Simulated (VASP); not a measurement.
# SiNi (Pmmn) in VASP: relaxation of cell and atoms with PBEsol

Aim: the relaxation of cell and atoms of SiNi with PBEsol.

All numbers are computed with VASP 6.6.1; they aren't measurements. Logs are shortened: lines on timing, memory, paths and dates and some standing lists are left out, and cuts for length are marked.

## Step 1: The cell of the first run

It takes space group Pmmn (No. 59, orthorhombic). The conventional cell has a = 2.943 Å, b = 3.280 Å, c = 4.677 Å, α = 90.00°, β = 90.00°, γ = 90.00°. Si (site symmetry mm2) has 6 Ni at 2.34 to 2.37 Å and 6 Si at 2.65 to 2.94 Å within 3.1 Å. Ni (site symmetry mm2) has 6 Si at 2.34 to 2.37 Å and 6 Ni at 2.65 to 2.94 Å within 3.1 Å.

## Step 2: Relaxation of cell and atoms, PBEsol

INCAR

```
PREC = Accurate
ENCUT = 600
EDIFF = 1E-7
ISMEAR = 0
SIGMA = 0.1
LREAL = False
LASPH = True
NELM = 120
ALGO = Normal
ISIF = 3
LWAVE = False
LCHARG = False
GGA = PS
IBRION = 2
NSW = 100
EDIFFG = -0.005
GGA_COMPAT = False
NELMIN = 4
```

KPOINTS

```
regular mesh
0
Gamma
  14 12 10
```

POSCAR

```
SiNi
1.0
    2.9427706600      0.0000000000      0.0000000000
    0.0000000000      3.2803255400      0.0000000000
    0.0000000000      0.0000000000      4.6774467600
Si Ni
2 2
Direct
    0.0000000000      0.0000000000      0.1568568400
    0.5000000000      0.5000000000      0.8431431600
    0.0000000000      0.0000000000      0.6575044100
    0.5000000000      0.5000000000      0.3424955900
```

Potentials or basis: VASP PAW PBE potentials, release 64 (Si, Ni).

Launch:

```bash
> cat potpaw_PBE.64/Si/POTCAR potpaw_PBE.64/Ni/POTCAR > POTCAR
> mpirun -np 1 vasp_std > vasp.out
```

OUTCAR:

```text
PREC = Accurate
   ENCUT = 600
   EDIFF = 1E-7
   ISMEAR = 0
   LREAL = False
   LASPH = True
   NELM = 120
   ISIF = 3
   GGA = PS
   IBRION = 2
   NSW = 100
   EDIFFG = -0.005
   NELMIN = 4

 ion  position               nearest neighbor table
   1  0.000  0.000  0.157-   3 2.34   3 2.34   4 2.37   4 2.37   4 2.37   4 2.37   2 2.65   2 2.65
                             2 2.65   2 2.65
   2  0.500  0.500  0.843-   4 2.34   4 2.34   3 2.37   3 2.37   3 2.37   3 2.37   1 2.65   1 2.65
                             1 2.65   1 2.65
   3  0.000  0.000  0.658-   1 2.34   1 2.34   2 2.37   2 2.37   2 2.37   2 2.37   4 2.65   4 2.65
                             4 2.65   4 2.65
   4  0.500  0.500  0.342-   2 2.34   2 2.34   1 2.37   1 2.37   1 2.37   1 2.37   3 2.65   3 2.65
                             3 2.65   3 2.65

  LATTYP: Found a simple orthorhombic cell.
 ALAT       =     2.9427706600
 B/A-ratio  =     1.1147064855
 C/A-ratio  =     1.5894703667

  Lattice vectors:

 A1 = (   2.9427706600,   0.0000000000,   0.0000000000)
 A2 = (   0.0000000000,   3.2803255400,   0.0000000000)
 A3 = (   0.0000000000,   0.0000000000,   4.6774467600)

Analysis of symmetry for initial positions (statically):
=====================================================================
 Subroutine PRICEL returns:
 Original cell was already a primitive cell.

 Routine SETGRP: Setting up the symmetry group for a
 simple orthorhombic supercell.

 Subroutine GETGRP returns: Found  8 space group operations
 (whereof  4 operations were pure point group operations)
 out of a pool of  8 trial point group operations.

The static configuration has the point symmetry C_2v.
 The point group associated with its full space group is D_2h.

Analysis of symmetry for dynamics (positions and initial velocities):
=====================================================================
 Subroutine PRICEL returns:
 Original cell was already a primitive cell.

 Routine SETGRP: Setting up the symmetry group for a
 simple orthorhombic supercell.

 Subroutine GETGRP returns: Found  8 space group operations
 (whereof  4 operations were pure point group operations)
 out of a pool of  8 trial point group operations.

The dynamic configuration has the point symmetry C_2v.
 The point group associated with its full space group is D_2h.

 Subroutine INISYM returns: Found  8 space group operations
 (whereof  4 operations are pure point group operations),
 and found     1 'primitive' translations

----------------------------------------------------------------------------------------

                                     Primitive cell

  volume of cell :      45.1525

  direct lattice vectors                    reciprocal lattice vectors
     2.942770660  0.000000000  0.000000000     0.339815812  0.000000000  0.000000000
     0.000000000  3.280325540  0.000000000     0.000000000  0.304847793  0.000000000
     0.000000000  0.000000000  4.677446760     0.000000000  0.000000000  0.213791851

  length of vectors
     2.942770660  3.280325540  4.677446760     0.339815812  0.304847793  0.213791851

  position of ions in fractional coordinates (direct lattice)
     0.000000000  0.000000000  0.156856840
     0.500000000  0.500000000  0.843143160
     0.000000000  0.000000000  0.657504410
     0.500000000  0.500000000  0.342495590

  ion indices of the primitive-cell ions
   primitive index   ion index
                 1           1
                 2           2
                 3           3
                 4           4

----------------------------------------------------------------------------------------

 KPOINTS: regular mesh

Automatic generation of k-mesh.
 Grid dimensions read from file:
 generate k-points for:   14   12   10

 Generating k-lattice:

  Cartesian coordinates                     Fractional coordinates (reciprocal lattice)
     0.024272558  0.000000000  0.000000000     0.071428571  0.000000000  0.000000000
     0.000000000  0.025403983  0.000000000     0.000000000  0.083333333  0.000000000
     0.000000000  0.000000000  0.021379185     0.000000000  0.000000000  0.100000000

  Length of vectors
     0.024272558  0.025403983  0.021379185

  Shift w.r.t. Gamma in fractional coordinates (k-lattice)
     0.000000000  0.000000000  0.000000000

 Subroutine IBZKPT returns following result:
 ===========================================

 Found    336 irreducible k-points:

 Following reciprocal coordinates:
            Coordinates               Weight
  0.000000  0.000000  0.000000      1.000000
  0.071429  0.000000  0.000000      2.000000
  0.142857  0.000000  0.000000      2.000000
  0.214286  0.000000  0.000000      2.000000
  0.285714  0.000000  0.000000      2.000000
  0.357143  0.000000  0.000000      2.000000
[... 16 lines left out ...]
  0.428571  0.166667  0.000000      4.000000
  0.500000  0.166667  0.000000      2.000000
 [... further k-points ...]
   k-points           NKPTS =    336   k-points in BZ     NKDIM =    336   number of bands    NBANDS=     18
   number of dos      NEDOS =    301   number of ions     NIONS =      4
   total plane-waves  NPLWV =  26880
   dimension x,y,z NGX =    24 NGY =   28 NGZ =   40
   dimension x,y,z NGXF=    48 NGYF=   56 NGZF=   80
   ions per type =               2   2
   NGX,Y,Z   is equivalent  to a cutoff of  13.56, 14.19, 14.22 a.u.
   NGXF,Y,Z  is equivalent  to a cutoff of  27.12, 28.38, 28.43 a.u.
 SYSTEM =  unknown system
   PREC   = accura    normal or accurate (medium, high low for compatibility)
   ISTART =      0    job   : 0-new  1-cont  2-samecut
   ICHARG =      2    charge: 1-file 2-atom 10-const
   ISPIN  =      1    spin polarized calculation?
   LNONCOLLINEAR =      F non collinear calculations
   LSORBIT =      F    spin-orbit coupling
   LASPH  =      T    aspherical Exc in radial PAW
   ENCUT  =  600.0 eV  44.10 Ry    6.64 a.u.   5.88  6.55  9.34*2*pi/ulx,y,z
   NELM   =    120;   NELMIN=  4; NELMDL= -5     # of ELM steps
   EDIFF  = 0.1E-06   stopping-criterion for ELM
   LREAL  =      F    real-space projection
   EDIFFG = -.5E-02   stopping-criterion for IOM
   NSW    =    100    number of steps for IOM
   IBRION =      2    ionic relax: 0-MD 1-quasi-New 2-CG
   NFREE  =      1    steps in history (QN), initial steepest desc. (CG)
   ISIF   =      3    stress and relaxation
   ISYM   =      2    0-nonsym 1-usesym 2-fastsym
   POTIM  = 0.5000    time-step for ionic-motion
   TEBEG  =    0.0;   TEEND  =   0.0 temperature during run
   PSTRESS=    0.0 pullay stress
   NELECT =      28.0000    total number of electrons
   NUPDOWN=      -1.0000    fix difference up-down
   EMIN   =  10.00;   EMAX   =-10.00  energy-range for DOS
   EFERMI =   0.00;   METHOD = LEGACY
   ISMEAR =     0;   SIGMA  =   0.10  broadening in eV -4-tet -1-fermi 0-gaus
   EFERMI_NEDOS =   21; number of points for ismear=-14 and -15
   IALGO  =     38    algorithm
   IMIX   =      4    mixing-type and parameters
     AMIX     =   0.40;   BMIX     =  1.00
     AMIX_MAG =   1.60;   BMIX_MAG =  1.00
  volume/ion in A,a.u.               =      11.29        76.18
  Fermi-wavevector in a.u.,A,eV,Ry     =   1.396047  2.638147 26.517045  1.948948
  Thomas-Fermi vector in A             =   2.519440
   LORBIT       =      0    0 simple, 1 ext, 2 COOP (PROOUT), +10 PAW based schemes
   GGA     = PS    functional components
   LHFCALC =     F    Hartree Fock is set to
   AEXX    =    0.0000 exact exchange contribution
   IVDW    =     0    specifies the selected vdW correction
   LEPSILON=     F    determine dielectric tensor
   LRPA    =     F    only Hartree local field effects (RPA)
 conjugate gradient relaxation of ions
 non-spin polarized calculation
 Gauss-broadening in eV      SIGMA  =   0.10
  energy-cutoff  :      600.00
  volume of cell :       45.15
 maximum number of plane-waves:      1538
 NGX is ok and might be reduce to    24

--------------------------------------- Ionic step        1  -------------------------------------------

 number of electron      27.9999999 magnetization

 Free energy of the ion-electron system (eV)
  ---------------------------------------------------
  ext. energy  EPLUGINS =         0.00000000
  ---------------------------------------------------
  free energy    TOTEN  =       -25.95973833 eV

  energy without entropy =      -25.95340695  energy(sigma->0) =      -25.95657264

------------------------ aborting loop because EDIFF is reached ----------------------------------------

  FORCE on cell =-STRESS in cart. coord.  units (eV):
  Direction    XX          YY          ZZ          XY          YZ          ZX
  --------------------------------------------------------------------------------------
  -------------------------------------------------------------------------------------
  Total        0.1337358     -0.0141074      0.1121058      0.0000000      0.0000000      0.0000000
  in kB        4.7454368     -0.5005832      3.9779251      0.0000000      0.0000000      0.0000000
  external PRESSURE =       2.7409262 kB  Pullay stress =       0.0000000 kB
[... 95 lines left out ...]
  FREE ENERGIE OF THE ION-ELECTRON SYSTEM (eV)
  ---------------------------------------------------
  free  energy   TOTEN  =       -25.9603907981 eV

  energy  without entropy=      -25.9540911277  energy(sigma->0) =      -25.95724096

[... ionic steps 4 to 13 ...]

--------------------------------------- Ionic step       14  -------------------------------------------

 number of electron      27.9999998 magnetization

------------------------ aborting loop because EDIFF is reached ----------------------------------------
[... 71 lines left out ...]
--------------------------------------- Ionic step       16  -------------------------------------------

 number of electron      27.9999998 magnetization

 Free energy of the ion-electron system (eV)
  ---------------------------------------------------
  ext. energy  EPLUGINS =         0.00000000
  ---------------------------------------------------
  free energy    TOTEN  =       -25.96161568 eV

  energy without entropy =      -25.95602018  energy(sigma->0) =      -25.95881793

 E-fermi :  11.5678     XC(G=0): -12.7026

 val. band max:       11.5653022533   @ k =   0.2143   0.0833   0.1000
 cond. band min:      11.5733571114   @ k =   0.2143   0.2500   0.5000
 fundamental gap:      0.0080548581
 Fermi energy:        11.5678022722

 k-point     1 :       0.0000    0.0000    0.0000
  band No.  band energies     occupation
      1      -2.5128      2.00000
      2       3.3131      2.00000
      3       4.9143      2.00000
      4       7.2728      2.00000
      5       7.9055      2.00000
      6       8.4854      2.00000
[... 481 lines left out ...]
      5       7.1168      2.00000
      6       7.1168      2.00000
[... 10 lines left out ...]
     17      13.6955      0.00000
     18      13.6955      0.00000

 [... further k-points ...]
[... 5 lines left out ...]
  --------------------------------------------------------------------------------------
  -------------------------------------------------------------------------------------
  Total       -0.0069921     -0.0092533     -0.0069091      0.0000000      0.0000000      0.0000000
  in kB       -0.2472961     -0.3272728     -0.2443629      0.0000000      0.0000000      0.0000000
  external PRESSURE =      -0.2729773 kB  Pullay stress =       0.0000000 kB
[... 19 lines left out ...]
  FREE ENERGIE OF THE ION-ELECTRON SYSTEM (eV)
  ---------------------------------------------------
  free  energy   TOTEN  =       -25.9616156842 eV

  energy  without entropy=      -25.9560201788  energy(sigma->0) =      -25.95881793

 reached required accuracy - stopping structural energy minimisation
```

It took 49 min on 1 thread of AMD EPYC 7R43 (Zen 3), shared host; peak memory 0.38 GiB.

What came out:

* Free energy: -25.9616 eV
* Relaxed volume: 11.33 Å³/atom
* Relaxed cell: a = 2.991 Å, b = 3.239 Å, c = 4.677 Å, α = 90.00°, β = 90.00°, γ = 90.00°
* Space group after relaxing (to 0.1 Å): Pmmn (No. 59)
* Energy gained by relaxing: 0.5 meV/atom
* Ionic steps: 16
* Pressure after relaxing: 0.0 GPa
* Largest force after relaxing: 0.005 eV/Å
* Band gap on the k mesh: zero (bands 14 and 15 overlap by 2.39 eV)

Forces in eV/Å, atoms in the order of the input:
```
Si   0.000  0.000  0.000
Si   0.000  0.000  0.000
Ni   0.000  0.000 -0.005
Ni   0.000  0.000  0.005
```

Step by step:
| step | energy change (eV) | largest force (eV/Å) | pressure (GPa) | volume (Å³) |
| --- | --- | --- | --- | --- |
| 1 | 0.0000 | 0.0796 | 0.27 | 45.15 |
| 2 | -0.0006 | 0.0081 | -0.30 | 45.28 |
| 3 | -0.0007 | 0.0128 | -0.25 | 45.27 |
| 4 | -0.0008 | 0.0219 | 0.18 | 45.19 |
| 5 | -0.0008 | 0.0203 | 0.15 | 45.19 |
| 6 | -0.0010 | 0.0220 | 0.10 | 45.21 |
| 7 | -0.0015 | 0.0288 | 0.05 | 45.26 |
| 8 | -0.0016 | 0.0446 | -0.08 | 45.35 |
| 9 | -0.0017 | 0.0384 | -0.02 | 45.31 |
| 10 | -0.0018 | 0.0316 | -0.17 | 45.32 |
| 11 | -0.0019 | 0.0053 | -0.10 | 45.31 |
| 12 | -0.0018 | 0.0047 | 0.32 | 45.22 |
| 13 | -0.0019 | 0.0052 | 0.03 | 45.29 |
| 14 | -0.0019 | 0.0055 | 0.06 | 45.29 |
| 15 | -0.0019 | 0.0053 | -0.04 | 45.30 |
| 16 | -0.0019 | 0.0050 | -0.03 | 45.30 |

Final structure:
```
CELL_PARAMETERS angstrom
2.99073 0.00000 0.00000
0.00000 3.23867 0.00000
0.00000 0.00000 4.67686
ATOMIC_POSITIONS crystal
Si 0.00000 0.00000 0.15744
Si 0.50000 0.50000 0.84256
Ni 0.00000 0.00000 0.65674
Ni 0.50000 0.50000 0.34326
```

Levels at points of the mesh, in eV from the Fermi level:
```csv
k point,band 10,band 11,band 12,band 13,band 14,band 15,band 16,band 17,band 18
"(0.00, 0.00, 0.00)",-2.66,-2.38,-2.05,-2.01,-1.06,0.86,3.10,5.20,5.46
"(0.50, 0.00, 0.00)",-2.61,-2.57,-2.57,-1.67,-1.67,1.71,1.71,3.63,3.63
"(0.00, 0.50, 0.00)",-2.75,-2.30,-2.30,-2.12,-2.12,1.26,1.26,4.75,4.75
"(0.50, 0.50, 0.00)",-3.33,-2.04,-2.04,-1.66,-1.66,1.59,1.59,2.00,2.00
"(0.00, 0.00, 0.50)",-2.76,-2.76,-2.10,1.31,1.96,2.08,2.63,2.73,3.69
"(0.50, 0.00, 0.50)",-2.45,-2.22,-2.22,-1.49,-1.49,3.86,3.86,5.43,5.43
"(0.00, 0.50, 0.50)",-2.53,-2.07,-2.07,-1.97,-1.97,5.15,5.15,5.31,5.31
"(0.50, 0.50, 0.50)",-2.84,-2.05,-2.05,-1.60,-1.60,-0.39,-0.39,1.03,1.03
```

Caveat: the PAW data sets were made with another functional, which shifts forces and pressure a little.
